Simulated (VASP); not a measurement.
# Ga3P (Pm-3m) in VASP: relaxation of cell and atoms with PBEsol

Aim: the relaxation of cell and atoms of Ga3P with PBEsol.

All numbers are computed with VASP 6.6.1; they aren't measurements. Logs are shortened: lines on timing, memory, paths and dates and some standing lists are left out, and cuts for length are marked.

## Step 1: The cell of the first run

Symmetry: Pm-3m, No. 221, cubic system. Conventional cell: a = 4.194 Å, b = 4.194 Å, c = 4.194 Å, α = 90.00°, β = 90.00°, γ = 90.00°. Within 3.9 Å of Ga (site symmetry 4/mmm) lie 8 Ga at 2.97 Å and 4 P at 2.97 Å. Within 3.9 Å of P (site symmetry m-3m) lie 12 Ga at 2.97 Å.

## Step 2: Relaxation of cell and atoms, PBEsol

Input file INCAR:

```
PREC = Accurate ; ENCUT = 500
EDIFF = 1E-7 ; ISMEAR = -1
SIGMA = 0.05 ; LREAL = F
LASPH = T ; NELM = 120
ALGO = Normal ; ISIF = 3
LWAVE = F ; LCHARG = F
GGA = PS ; IBRION = 2
NSW = 80 ; EDIFFG = -0.01
GGA_COMPAT = F ; NELMIN = 4
```

Input file KPOINTS:

```
Automatic mesh
0
Gamma
  6 6 6
```

Input file POSCAR:

```
Ga3P
1.0
    4.1939580000      0.0000000000      0.0000000000
    0.0000000000      4.1939580000      0.0000000000
    0.0000000000      0.0000000000      4.1939580000
Ga P
3 1
Direct
    0.0000000000      0.5000000000      0.5000000000
    0.5000000000      0.0000000000      0.5000000000
    0.5000000000      0.5000000000      0.0000000000
    0.0000000000      0.0000000000      0.0000000000
```

Potentials or basis: VASP PAW PBE potentials, release 64 (Ga_d, P).

The run is started by

```sh
cat potpaw_PBE.64/Ga_d/POTCAR potpaw_PBE.64/P/POTCAR > POTCAR
mpirun -np 1 vasp_std > vasp.out
```

OUTCAR:

```text
PREC = Accurate
   ENCUT = 500
   EDIFF = 1E-7
   ISMEAR = -1
   LREAL = F
   LASPH = T
   NELM = 120
   ISIF = 3
   GGA = PS
   IBRION = 2
   NSW = 80
   EDIFFG = -0.01
   NELMIN = 4

 ion  position               nearest neighbor table
   1  0.000  0.500  0.500-
   2  0.500  0.000  0.500-
   3  0.500  0.500  0.000-
   4  0.000  0.000  0.000-

  LATTYP: Found a simple cubic cell.
 ALAT       =     4.1939580000

  Lattice vectors:

 A1 = (   4.1939580000,   0.0000000000,   0.0000000000)
 A2 = (   0.0000000000,   4.1939580000,   0.0000000000)
 A3 = (   0.0000000000,   0.0000000000,   4.1939580000)

Analysis of symmetry for initial positions (statically):
=====================================================================
 Subroutine PRICEL returns:
 Original cell was already a primitive cell.

 Routine SETGRP: Setting up the symmetry group for a
 simple cubic supercell.

 Subroutine GETGRP returns: Found 48 space group operations
 (whereof 48 operations were pure point group operations)
 out of a pool of 48 trial point group operations.

The static configuration has the point symmetry O_h .

Analysis of symmetry for dynamics (positions and initial velocities):
=====================================================================
 Subroutine PRICEL returns:
 Original cell was already a primitive cell.

 Routine SETGRP: Setting up the symmetry group for a
 simple cubic supercell.

 Subroutine GETGRP returns: Found 48 space group operations
 (whereof 48 operations were pure point group operations)
 out of a pool of 48 trial point group operations.

The dynamic configuration has the point symmetry O_h .

 Subroutine INISYM returns: Found 48 space group operations
 (whereof 48 operations are pure point group operations),
 and found     1 'primitive' translations

----------------------------------------------------------------------------------------

                                     Primitive cell

  volume of cell :      73.7687

  direct lattice vectors                    reciprocal lattice vectors
     4.193958000  0.000000000  0.000000000     0.238438249  0.000000000  0.000000000
     0.000000000  4.193958000  0.000000000     0.000000000  0.238438249  0.000000000
     0.000000000  0.000000000  4.193958000     0.000000000  0.000000000  0.238438249

  length of vectors
     4.193958000  4.193958000  4.193958000     0.238438249  0.238438249  0.238438249

[... 66 lines left out ...]
   ions per type =               3   1
   NGX,Y,Z   is equivalent  to a cutoff of  12.68, 12.68, 12.68 a.u.
   NGXF,Y,Z  is equivalent  to a cutoff of  25.37, 25.37, 25.37 a.u.
 SYSTEM =  unknown system
   PREC   = accura    normal or accurate (medium, high low for compatibility)
   ISTART =      0    job   : 0-new  1-cont  2-samecut
   ICHARG =      2    charge: 1-file 2-atom 10-const
   ISPIN  =      1    spin polarized calculation?
   LNONCOLLINEAR =      F non collinear calculations
   LSORBIT =      F    spin-orbit coupling
   LASPH  =      T    aspherical Exc in radial PAW
   ENCUT  =  500.0 eV  36.75 Ry    6.06 a.u.   7.65  7.65  7.65*2*pi/ulx,y,z
   NELM   =    120;   NELMIN=  4; NELMDL= -5     # of ELM steps
   EDIFF  = 0.1E-06   stopping-criterion for ELM
   LREAL  =      F    real-space projection
   EDIFFG = -.1E-01   stopping-criterion for IOM
   NSW    =     80    number of steps for IOM
   IBRION =      2    ionic relax: 0-MD 1-quasi-New 2-CG
   NFREE  =      1    steps in history (QN), initial steepest desc. (CG)
   ISIF   =      3    stress and relaxation
   ISYM   =      2    0-nonsym 1-usesym 2-fastsym
   POTIM  = 0.5000    time-step for ionic-motion
   TEBEG  =    0.0;   TEEND  =   0.0 temperature during run
   PSTRESS=    0.0 pullay stress
   NELECT =      44.0000    total number of electrons
   NUPDOWN=      -1.0000    fix difference up-down
   EMIN   =  10.00;   EMAX   =-10.00  energy-range for DOS
   EFERMI =   0.00;   METHOD = LEGACY
   ISMEAR =    -1;   SIGMA  =   0.05  broadening in eV -4-tet -1-fermi 0-gaus
   EFERMI_NEDOS =   21; number of points for ismear=-14 and -15
   IALGO  =     38    algorithm
   IMIX   =      4    mixing-type and parameters
     AMIX     =   0.40;   BMIX     =  1.00
     AMIX_MAG =   1.60;   BMIX_MAG =  1.00
  volume/ion in A,a.u.               =      18.44       124.45
  Fermi-wavevector in a.u.,A,eV,Ry     =   1.378061  2.604157 25.838157  1.899051
  Thomas-Fermi vector in A             =   2.503157
   LORBIT       =      0    0 simple, 1 ext, 2 COOP (PROOUT), +10 PAW based schemes
   GGA     = PS    functional components
   LHFCALC =     F    Hartree Fock is set to
   AEXX    =    0.0000 exact exchange contribution
   IVDW    =     0    specifies the selected vdW correction
   LEPSILON=     F    determine dielectric tensor
   LRPA    =     F    only Hartree local field effects (RPA)
 conjugate gradient relaxation of ions
 non-spin polarized calculation
  energy-cutoff  :      500.00
  volume of cell :       73.77
 maximum number of plane-waves:      1891
 NGX is ok and might be reduce to    32

--------------------------------------- Ionic step        1  -------------------------------------------

 number of electron      43.9999971 magnetization

 Free energy of the ion-electron system (eV)
  ---------------------------------------------------
  ext. energy  EPLUGINS =         0.00000000
  ---------------------------------------------------
  free energy    TOTEN  =       -15.17040084 eV

  energy without entropy =      -15.14774733  energy(sigma->0) =      -15.15907408

------------------------ aborting loop because EDIFF is reached ----------------------------------------

  FORCE on cell =-STRESS in cart. coord.  units (eV):
  Direction    XX          YY          ZZ          XY          YZ          ZX
  --------------------------------------------------------------------------------------
  -------------------------------------------------------------------------------------
  Total       -1.4746039     -1.4746039     -1.4746039     -0.0000000     -0.0000000      0.0000000
  in kB      -32.0268141    -32.0268141    -32.0268141     -0.0000000     -0.0000000      0.0000000
  external PRESSURE =     -32.0268141 kB  Pullay stress =       0.0000000 kB
[... 63 lines left out ...]
--------------------------------------- Ionic step        3  -------------------------------------------

 number of electron      44.0000009 magnetization

 Free energy of the ion-electron system (eV)
  ---------------------------------------------------
  ext. energy  EPLUGINS =         0.00000000
  ---------------------------------------------------
  free energy    TOTEN  =       -15.21967316 eV

  energy without entropy =      -15.19864740  energy(sigma->0) =      -15.20916028

 E-fermi :   6.3954     XC(G=0): -11.3807

 val. band max:        6.3898975187   @ k =   0.3333   0.1667   0.0000
 cond. band min:       6.4117099153   @ k =   0.5000   0.5000   0.0000
 fundamental gap:      0.0218123965
 Fermi energy:         6.3954287867

 k-point     1 :       0.0000    0.0000    0.0000
  band No.  band energies     occupation
      1      -8.5543      2.00000
      2      -8.5113      2.00000
      3      -8.5113      2.00000
      4      -8.5113      2.00000
      5      -8.3966      2.00000
      6      -8.3966      2.00000
[... 600 lines left out ...]
  FREE ENERGIE OF THE ION-ELECTRON SYSTEM (eV)
  ---------------------------------------------------
  free  energy   TOTEN  =       -15.2196731573 eV

  energy  without entropy=      -15.1986474048  energy(sigma->0) =      -15.20916028

 reached required accuracy - stopping structural energy minimisation
```

Wall time 48 s (1 thread of Intel Xeon 8481C, shared host); peak memory 0.19 GiB.

What came out:

```
Free energy                           : -15.2197 eV
Relaxed volume                        : 17.29 Å³/atom
Relaxed cell                          : a = 4.105 Å, b = 4.105 Å, c = 4.105 Å, α = 90.00°, β = 90.00°, γ = 90.00°
Space group after relaxing (to 0.1 Å) : Pm-3m (No. 221)
Energy gained by relaxing             : 12.3 meV/atom
Ionic steps                           : 3
Pressure after relaxing               : 0.0 GPa
Band gap on the k mesh                : zero (bands 22 and 23 overlap by 5.20 eV)
```

Step by step:
```csv
step,energy change (eV),largest force (eV/Å),pressure (GPa),volume (Å³)
1,0.0000,0.0000,-3.20,73.77
2,-0.0479,0.0000,-0.61,69.90
3,-0.0493,0.0000,0.01,69.18
```

Final structure:
```
Ga P
1.0
     4.10510    0.00000    0.00000
     0.00000    4.10510    0.00000
     0.00000    0.00000    4.10510
Ga P
3 1
Direct
  0.00000 0.50000 0.50000
  0.50000 0.00000 0.50000
  0.50000 0.50000 0.00000
  0.00000 0.00000 0.00000
```

Caveat: the PAW data sets were made with another functional, which shifts forces and pressure a little.

The gap in the log of VASP goes by the Fermi energy; the results here count the filled bands.